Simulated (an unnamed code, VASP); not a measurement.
## One calculation of Li, two programs

INCAR

```
SYSTEM = Li
PREC     = Accurate       ! precision mode
ENCUT    = 750            ! plane-wave cutoff, eV
EDIFF    = 1E-6           ! SCF threshold, eV
ISMEAR   = -1             ! smearing method
SIGMA    = 0.1            ! smearing width, eV
LREAL    = .False.        ! projectors in reciprocal space
LASPH    = .True.         ! aspherical terms in the spheres
NELM     = 120            ! most SCF steps
ALGO     = Normal         ! electronic algorithm
ISIF     = 2              ! what is computed and relaxed
LWAVE    = .False.        ! write WAVECAR
LCHARG   = .False.        ! write CHGCAR
GGA      = B5             ! functional
ALDAX    = 1.0          
AGGAX    = 1.0          
AGGAC    = 1.0          
ALDAC    = 0.0          
NBANDS   = 10             ! bands
GGA_COMPAT= .False.
```

The input KPOINTS:

```
regular mesh
0
Gamma
  15 15 7
  0 0 0
```

File POSCAR:

```
Li
1.0
   -2.1314219225      1.7550232654      1.5598901953
    1.7550232654     -2.1314219225      1.5598901953
    3.9709053488      3.9709053488     -2.2492650252
Li
2
Direct
    0.9591474779      0.0408525221      1.0000000000
    0.7908525221      0.2091474779      0.5000000000
```

Input for the unnamed code:

```yaml
crystal:
  lattice:
    - [-2.1314219225, 1.7550232654, 1.5598901953]
    - [1.7550232654, -2.1314219225, 1.5598901953]
    - [3.9709053488, 3.9709053488, -2.2492650252]
  atoms:
    - { symbol: Li, position: [0.9591474779, 0.0408525221, 1.0] }
    - { symbol: Li, position: [0.7908525221, 0.2091474779, 0.5] }
hamiltonian:
  xc: blyp
  pseudopotentials:
    kind: paw
    paw:
      Li: "pseudopotentials/Li.paw"
basis:
  ecutwfc: 420
  fft_grid_basis: typed
kpoints:
  mp_grid: { grid: [15, 15, 7], shift: [0, 0, 0] }
magnetization:
  spin_polarized: false
scf:
  occupations: { method: fermi_dirac, width: 0.1 }
  lower_state_search: "off"
output:
  stress: true
```

Alike in both runs: task single point; functional BLYP; k mesh 15 × 15 × 7; occupations fermi-dirac, width 0.1 eV; no spin polarisation.

```csv
,VASP,unnamed code
version,VASP 6.6.1,unnamed code
potentials or method,"VASP PAW PBE potentials, release 64 (Li_sv)","plane waves (420 eV) with PAW, scalar-relativistic"
plane-wave cutoff (eV),750,420
valence electrons in the cell,6,6
```

VASP gave:

| Item | Value |
| --- | --- |
| pressure (GPa) | -1.4 |
| traceless stress, the component that is largest in VASP (GPa) | 0.07 |

Q: Which values does the unnamed code return?

A: Pressure (GPa): -1.3; traceless stress, the component that is largest in VASP (GPa): 0.07.

VASP's potentials were made for PBE, not for BLYP.

Run times:

- unnamed code: 3.1 s of wall time on 2 threads of an AMD EPYC 7R13 (Zen 3).

Each run was timed once on a shared host, so it is rough. A time includes anything else that the run computed. The unnamed code was a development build. These times show the scale of the cost.
